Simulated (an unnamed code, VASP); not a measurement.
# Al3W: VASP beside the unnamed code

```xyz
4
Lattice="4.3000 0.0000 0.0000 0.0000 4.3000 0.0000 0.0000 0.0000 4.3000" Properties=species:S:1:pos:R:3 pbc="T T T"
Al    0.0000    0.0000    2.1500
Al    0.0000    2.1500    0.0000
Al    2.1500    0.0000    0.0000
W     0.0000    0.0000    0.0000
```

Change from the starting cell: species swapped into the WO3 type (Pm-3m, No. 221).

Alike in both runs: task relaxation of cell and atoms; functional PBE; k mesh 4 × 4 × 4; occupations gaussian, width 0.1 eV; no spin polarisation.

|  | VASP | unnamed code |
| --- | --- | --- |
| version | VASP 6.6.1 | unnamed code |
| potentials or method | VASP PAW PBE potentials, release 64 (Al, W_sv), cutoff 600 eV | scalar-relativistic, plane waves, PAW |
| valence electrons in the cell | 23 | 23 |

The unnamed code gave:

- gap on the k mesh at the Fermi level, each at its own relaxed structure (eV): none
- relaxed volume (Å³/atom): 30.53
- relaxed cell length with the largest relative difference (Å): 4.961

**Question.** What did VASP give for the same quantities?

**Answer.** gap on the k mesh at the Fermi level, each at its own relaxed structure (eV): none; relaxed volume (Å³/atom): 30.51; relaxed cell length with the largest relative difference (Å): 4.960.

A gap of «none» marks a metal or a gap that the smearing closes.

The k mesh is coarse, so the values compare programs but aren't converged. Spin-orbit coupling is off throughout. Noted on VASP's run: the volume moved by over 15 %.

How long it took:

- unnamed code: 44 s of wall time on 1 thread of an Intel Xeon at 2.5 GHz (Skylake/Cascade Lake), started by `dft run input.yaml --threads 1 --pin off --max-ram 2560MiB --backend cpu --events-out ev --progress --plain --runs-dir out`.

Each run was timed once on a shared host, so it is rough. The unnamed code's time covers its whole relaxation, of 8 steps. The unnamed code was a development build. These times show the scale of the cost.
